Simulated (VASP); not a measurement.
# Bi (P6_3/mmc) in VASP: a series of runs

Bi is run at these levels: LDA; tasks: single point, relaxation of cell and atoms.

Everything below comes from runs of VASP 6.6.1. Logs are shortened: lines on timing, memory, paths and dates and some standing lists are left out, and cuts for length are marked.

### 1 The cell of the first run

It takes space group P6_3/mmc (No. 194, hexagonal). Conventional cell: a = 3.414 Å, b = 3.414 Å, c = 5.837 Å, α = 90.00°, β = 90.00°, γ = 120.00°. Within 4.5 Å of Bi (site symmetry -6m2) lie 12 Bi at 3.41 to 3.52 Å.

This isn't the form of Bi at room conditions, which is rhombohedral.

### 2 Single point, LDA

INCAR reads:

```
SYSTEM = Bi
  ALGO = Normal
  EDIFF = 1E-6
  ENCUT = 520
  ISIF = 2
  ISMEAR = 1
  LASPH = .TRUE.
  LCHARG = .FALSE.
  LREAL = .FALSE.
  LWAVE = .FALSE.
  NBANDS = 22
  NELM = 60
  PREC = Accurate
  SIGMA = 0.1
```

KPOINTS reads:

```
k-points
0
G
  14 14 7
  0 0 0
```

POSCAR reads:

```
Bi
1.0
    3.4144057683      0.0000000000      0.0000000000
   -1.7072028842      2.9569621342      0.0000000000
    0.0000000000      0.0000000000      5.8370721352
Bi
2
Direct
    0.3333333333      0.6666666667      0.2500000000
    0.6666666667      0.3333333333      0.7500000000
```

Potentials or basis: VASP PAW LDA potentials, release 64 (Bi_d).

Started as:

```console
> cat potpaw_LDA.64/Bi_d/POTCAR > POTCAR
> mpirun -np 1 vasp_std > vasp.out
```

OUTCAR:

```text
SYSTEM = Bi
   EDIFF = 1E-6
   ENCUT = 520
   ISIF = 2
   ISMEAR = 1
   LASPH = .TRUE.
   LREAL = .FALSE.
   NELM = 60
   PREC = Accurate

 ion  position               nearest neighbor table
   1  0.333  0.667  0.250-   2 3.52   2 3.52   2 3.52   2 3.52   2 3.52   2 3.52
   2  0.667  0.333  0.750-   1 3.52   1 3.52   1 3.52   1 3.52   1 3.52   1 3.52

  LATTYP: Found a hexagonal cell.
 ALAT       =     3.4144057683
 C/A-ratio  =     1.7095426060

  Lattice vectors:

 A1 = (   3.4144057683,   0.0000000000,   0.0000000000)
 A2 = (  -1.7072028842,   2.9569621342,   0.0000000000)
 A3 = (   0.0000000000,   0.0000000000,   5.8370721352)

Analysis of symmetry for initial positions (statically):
=====================================================================
 Subroutine PRICEL returns:
 Original cell was already a primitive cell.

 Routine SETGRP: Setting up the symmetry group for a
 hexagonal supercell.

 Subroutine GETGRP returns: Found 24 space group operations
 (whereof 12 operations were pure point group operations)
 out of a pool of 24 trial point group operations.

The static configuration has the point symmetry D_3d.
 The point group associated with its full space group is D_6h.

Analysis of symmetry for dynamics (positions and initial velocities):
=====================================================================
 Subroutine PRICEL returns:
 Original cell was already a primitive cell.

 Routine SETGRP: Setting up the symmetry group for a
 hexagonal supercell.

 Subroutine GETGRP returns: Found 24 space group operations
 (whereof 12 operations were pure point group operations)
 out of a pool of 24 trial point group operations.

The dynamic configuration has the point symmetry D_3d.
 The point group associated with its full space group is D_6h.

 Subroutine INISYM returns: Found 24 space group operations
 (whereof 12 operations are pure point group operations),
 and found     1 'primitive' translations

----------------------------------------------------------------------------------------

                                     Primitive cell

  volume of cell :      58.9326

  direct lattice vectors                    reciprocal lattice vectors
     3.414405768  0.000000000  0.000000000     0.292876731  0.169092460  0.000000000
    -1.707202884  2.956962134  0.000000000     0.000000000  0.338184919  0.000000000
     0.000000000  0.000000000  5.837072135     0.000000000  0.000000000  0.171318767

  length of vectors
     3.414405768  3.414405768  5.837072135     0.338184919  0.338184919  0.171318767

  position of ions in fractional coordinates (direct lattice)
     0.333333333  0.666666667  0.250000000
     0.666666667  0.333333333  0.750000000

  ion indices of the primitive-cell ions
   primitive index   ion index
                 1           1
                 2           2

----------------------------------------------------------------------------------------

 KPOINTS: k-points

Automatic generation of k-mesh.
 Grid dimensions read from file:
 generate k-points for:   14   14    7

 Generating k-lattice:

  Cartesian coordinates                     Fractional coordinates (reciprocal lattice)
     0.020919767  0.012078033  0.000000000     0.071428571  0.000000000  0.000000000
     0.000000000  0.024156066  0.000000000     0.000000000  0.071428571  0.000000000
     0.000000000  0.000000000  0.024474110     0.000000000  0.000000000  0.142857143

  Length of vectors
     0.024156066  0.024156066  0.024474110

  Shift w.r.t. Gamma in fractional coordinates (k-lattice)
     0.000000000  0.000000000  0.000000000

 Subroutine IBZKPT returns following result:
 ===========================================

 Found     96 irreducible k-points:

 Following reciprocal coordinates:
            Coordinates               Weight
  0.000000  0.000000  0.000000      1.000000
  0.071429  0.000000  0.000000      6.000000
  0.142857  0.000000  0.000000      6.000000
  0.214286  0.000000  0.000000      6.000000
  0.285714  0.000000  0.000000      6.000000
  0.357143  0.000000  0.000000      6.000000
[... 16 lines left out ...]
  0.285714  0.285714  0.000000      6.000000
  0.357143  0.285714  0.000000      6.000000
 [... further k-points ...]
   k-points           NKPTS =     96   k-points in BZ     NKDIM =     96   number of bands    NBANDS=     22
   number of dos      NEDOS =    301   number of ions     NIONS =      2
   total plane-waves  NPLWV =  37632
   dimension x,y,z NGX =    28 NGY =   28 NGZ =   48
   dimension x,y,z NGXF=    56 NGYF=   56 NGZF=   96
   ions per type =               2
   NGX,Y,Z   is equivalent  to a cutoff of  13.63, 13.63, 13.67 a.u.
   NGXF,Y,Z  is equivalent  to a cutoff of  27.27, 27.27, 27.34 a.u.
 SYSTEM =  Bi
   PREC   = accura    normal or accurate (medium, high low for compatibility)
   ISTART =      0    job   : 0-new  1-cont  2-samecut
   ICHARG =      2    charge: 1-file 2-atom 10-const
   ISPIN  =      1    spin polarized calculation?
   LNONCOLLINEAR =      F non collinear calculations
   LSORBIT =      F    spin-orbit coupling
   LASPH  =      T    aspherical Exc in radial PAW
   ENCUT  =  520.0 eV  38.22 Ry    6.18 a.u.   6.35  6.35 10.85*2*pi/ulx,y,z
   NELM   =     60;   NELMIN=  2; NELMDL= -5     # of ELM steps
   EDIFF  = 0.1E-05   stopping-criterion for ELM
   LREAL  =      F    real-space projection
   EDIFFG = 0.1E-04   stopping-criterion for IOM
   NSW    =      0    number of steps for IOM
   IBRION =     -1    ionic relax: 0-MD 1-quasi-New 2-CG
   NFREE  =      0    steps in history (QN), initial steepest desc. (CG)
   ISIF   =      2    stress and relaxation
   ISYM   =      2    0-nonsym 1-usesym 2-fastsym
   POTIM  = 0.5000    time-step for ionic-motion
   TEBEG  =    0.0;   TEEND  =   0.0 temperature during run
   PSTRESS=    0.0 pullay stress
   NELECT =      30.0000    total number of electrons
   NUPDOWN=      -1.0000    fix difference up-down
   EMIN   =  10.00;   EMAX   =-10.00  energy-range for DOS
   EFERMI =   0.00;   METHOD = LEGACY
   ISMEAR =     1;   SIGMA  =   0.10  broadening in eV -4-tet -1-fermi 0-gaus
   EFERMI_NEDOS =   21; number of points for ismear=-14 and -15
   IALGO  =     38    algorithm
   IMIX   =      4    mixing-type and parameters
     AMIX     =   0.40;   BMIX     =  1.00
     AMIX_MAG =   1.60;   BMIX_MAG =  1.00
  volume/ion in A,a.u.               =      29.47       198.85
  Fermi-wavevector in a.u.,A,eV,Ry     =   1.307164  2.470181 23.247956  1.708677
  Thomas-Fermi vector in A             =   2.437917
   LORBIT       =      0    0 simple, 1 ext, 2 COOP (PROOUT), +10 PAW based schemes
   GGA     = CA    functional components
   LHFCALC =     F    Hartree Fock is set to
   AEXX    =    0.0000 exact exchange contribution
   IVDW    =     0    specifies the selected vdW correction
   LEPSILON=     F    determine dielectric tensor
   LRPA    =     F    only Hartree local field effects (RPA)
 non-spin polarized calculation
 Methfessel and Paxton  Order N= 1 SIGMA  =   0.10
  energy-cutoff  :      520.00
  volume of cell :       58.93
 maximum number of plane-waves:      1607
 NGX is ok and might be reduce to    28

 number of electron      29.9999995 magnetization

 Free energy of the ion-electron system (eV)
  ---------------------------------------------------
  ext. energy  EPLUGINS =         0.00000000
  ---------------------------------------------------
  free energy    TOTEN  =        -8.90012363 eV

  energy without entropy =       -8.90104621  energy(sigma->0) =       -8.90043116

 E-fermi :   8.4682     XC(G=0): -10.7908

 val. band max:        8.4512656908   @ k =   0.3571   0.0000   0.4286
 cond. band min:       8.4992309277   @ k =   0.2143   0.0714   0.1429
 fundamental gap:      0.0479652369
 Fermi energy:         8.4681736523

 k-point     1 :       0.0000    0.0000    0.0000
  band No.  band energies     occupation
      1     -14.6296      2.00000
      2     -14.6117      2.00000
      3     -14.6051      2.00000
      4     -14.6051      2.00000
      5     -14.5958      2.00000
      6     -14.5958      2.00000
[... 14 lines left out ...]
     21      17.8852      0.00000
     22      19.2924      0.00000

 k-point     2 :       0.0714    0.0000    0.0000
  band No.  band energies     occupation
      1     -14.6281      2.00000
      2     -14.6120      2.00000
      3     -14.6020      2.00000
      4     -14.5962      2.00000
      5     -14.5916      2.00000
      6     -14.5871      2.00000
[... 14 lines left out ...]
     21      17.9402      0.00000
     22      18.6757      0.00000

 k-point     3 :       0.1429    0.0000    0.0000
  band No.  band energies     occupation
      1     -14.6357      2.00000
      2     -14.6024      2.00000
      3     -14.6016      2.00000
      4     -14.5711      2.00000
      5     -14.5701      2.00000
      6     -14.5624      2.00000
[... 14 lines left out ...]
     21      17.9416      0.00000
     22      18.3190      0.00000

 k-point     4 :       0.2143    0.0000    0.0000
  band No.  band energies     occupation
      1     -14.6523      2.00000
      2     -14.6073      2.00000
      3     -14.5799      2.00000
      4     -14.5681      2.00000
      5     -14.5553      2.00000
      6     -14.5364      2.00000
[... 14 lines left out ...]
     21      17.7608      0.00000
     22      18.2689      0.00000

 k-point     5 :       0.2857    0.0000    0.0000
  band No.  band energies     occupation
      1     -14.6704      2.00000
      2     -14.6154      2.00000
      3     -14.5879      2.00000
      4     -14.5653      2.00000
      5     -14.5534      2.00000
      6     -14.5064      2.00000
[... 417 lines left out ...]
 k-point    22 :       0.3571    0.2143    0.0000
  band No.  band energies     occupation
      1     -14.6330      2.00000
      2     -14.6201      2.00000
      3     -14.5714      2.00000
      4     -14.5631      2.00000
      5     -14.5404      2.00000
      6     -14.5206      2.00000
[... 14 lines left out ...]
     21      19.7730      0.00000
     22      20.8531      0.00000

 k-point    23 :       0.2857    0.2857    0.0000
  band No.  band energies     occupation
      1     -14.6342      2.00000
      2     -14.5743      2.00000
      3     -14.5741      2.00000
      4     -14.5688      2.00000
      5     -14.5411      2.00000
      6     -14.5138      2.00000
[... 14 lines left out ...]
     21      20.0978      0.00000
     22      20.2813      0.00000

 k-point    24 :       0.3571    0.2857    0.0000
  band No.  band energies     occupation
      1     -14.6377      2.00000
      2     -14.5739      2.00000
      3     -14.5620      2.00000
      4     -14.5491      2.00000
      5     -14.5432      2.00000
      6     -14.5120      2.00000
[... 14 lines left out ...]
     21      20.5278      0.00000
     22      21.4163      0.00000

 [... further k-points ...]

------------------------ aborting loop because EDIFF is reached ----------------------------------------

  FORCE on cell =-STRESS in cart. coord.  units (eV):
  Direction    XX          YY          ZZ          XY          YZ          ZX
  --------------------------------------------------------------------------------------
  -------------------------------------------------------------------------------------
  Total        0.0159145      0.0159145      0.0644289     -0.0000000      0.0000000      0.0000000
  in kB        0.4326597      0.4326597      1.7516019     -0.0000000      0.0000000      0.0000000
  external PRESSURE =       0.8723071 kB  Pullay stress =       0.0000000 kB

 VOLUME and BASIS-vectors are now :
 -----------------------------------------------------------------------------
  energy-cutoff  :      520.00
  volume of cell :       58.93
      direct lattice vectors                 reciprocal lattice vectors
     3.414405768  0.000000000  0.000000000     0.292876731  0.169092460  0.000000000
    -1.707202884  2.956962134  0.000000000     0.000000000  0.338184919  0.000000000
     0.000000000  0.000000000  5.837072135     0.000000000  0.000000000  0.171318767

 POSITION                                       TOTAL-FORCE (eV/Angst)
 -----------------------------------------------------------------------------------
     -0.00000      1.97131      1.45927        -0.000000     -0.000000      0.000000
      1.70720      0.98565      4.37780         0.000000      0.000000      0.000000
 -----------------------------------------------------------------------------------
    total drift:                               -0.000000      0.000000      0.000000

  FREE ENERGIE OF THE ION-ELECTRON SYSTEM (eV)
  ---------------------------------------------------
  free  energy   TOTEN  =        -8.9001236289 eV

  energy  without entropy=       -8.9010462121  energy(sigma->0) =       -8.90043116
```

It took 36 s on 1 thread of Intel Xeon 6975P-C (Granite Rapids), shared host; peak memory 0.22 GiB.

Results:

```
Free energy            : -8.9001 eV
Pressure               : 0.1 GPa
Band gap on the k mesh : zero (bands 15 and 16 overlap by 7.05 eV)
```

Stress tensor (GPa, compression positive):
```
0.04 0.00 0.00
0.00 0.04 0.00
0.00 0.00 0.18
```

Levels at points of the mesh, in eV from the Fermi level:
```
           k point  band 12  band 13  band 14  band 15  band 16  band 17  band 18  band 19
(0.00, 0.00, 0.00)   -11.24    -5.69     4.03     4.03     4.59     5.53     5.53     7.87
(0.50, 0.00, 0.00)    -9.81    -4.81    -3.49    -2.05     0.17     0.67     3.51     5.21
```

Caveat: spin-orbit coupling is left out, which moves the levels of the heavy elements.

(Part 1 of 2 ends here.)

The gap in the log of VASP goes by the Fermi energy; the results here count the filled bands.